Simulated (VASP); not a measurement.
Wanted: the native input for a VASP 6.6.1 run.

```yaml
Task: single point
Functional: LDA
Potentials_or_basis: VASP PAW LDA potentials, release 64 (Sn_d, F)
Cutoff: 600 eV
k_mesh: 8 × 8 × 8
Occupations: gaussian, width 0.05 eV
Spin: no spin polarisation
Dipole_correction: no
Further_INCAR_settings: ALGO = Normal; EDIFF = 1e-06; NBANDS = 29
```

The structure of SnF4 lies in POSCAR:

```
SnF4
1.0
   -2.1870000000      2.1870000000      4.2822000000
    2.1870000000     -2.1870000000      4.2822000000
    2.1870000000      2.1870000000     -4.2822000000
Sn F
1 4
Direct
    0.0000000000      0.0000000000      0.0000000000
    0.2370000000      0.2370000000      0.0000000000
    0.7630000000      0.7630000000      0.0000000000
    0.5000000000      0.0000000000      0.5000000000
    0.0000000000      0.5000000000      0.5000000000
```

This cell differs from its parent crystal: strain +0.080 along x and y, +0.080 along z.

One way to write it, as run:

INCAR

```
SYSTEM = SnF4
PREC = Accurate ; ENCUT = 600
EDIFF = 1E-6 ; ISMEAR = 0
SIGMA = 0.05 ; LREAL = .False.
LASPH = .True. ; NELM = 120
ALGO = Normal ; ISIF = 2
LWAVE = .False. ; LCHARG = .False.
GGA = CA ; NBANDS = 29
GGA_COMPAT = .False.
```

KPOINTS

```
Automatic mesh
0
Gamma
  8 8 8
  0 0 0
```

Potentials or basis: VASP PAW LDA potentials, release 64 (Sn_d, F).

Launch:

```sh
$ cat potpaw_LDA.64/Sn_d/POTCAR potpaw_LDA.64/F/POTCAR > POTCAR
$ mpirun -np 1 vasp_std > vasp.out
```

It gave:

```yaml
Pressure: -17.9 GPa
Largest_force: 2.586 eV/Å
Band_gap_on_the_k_mesh: 1.68 eV (least direct gap 1.82 eV)
```

Caveat: the cell differs from its parent crystal (strain +0.080 along x and y, +0.080 along z); the stress differs along the axes, from -23 to -15 GPa; spin-orbit coupling is left out, which moves the levels of the heavy elements; forces of over 1 eV/Å act on the atoms, so gaps and moduli don't describe the material at rest.

It took 3.5 min on 1 thread of Intel Xeon 8481C, with other jobs on the host, peak memory 0.3 GiB.
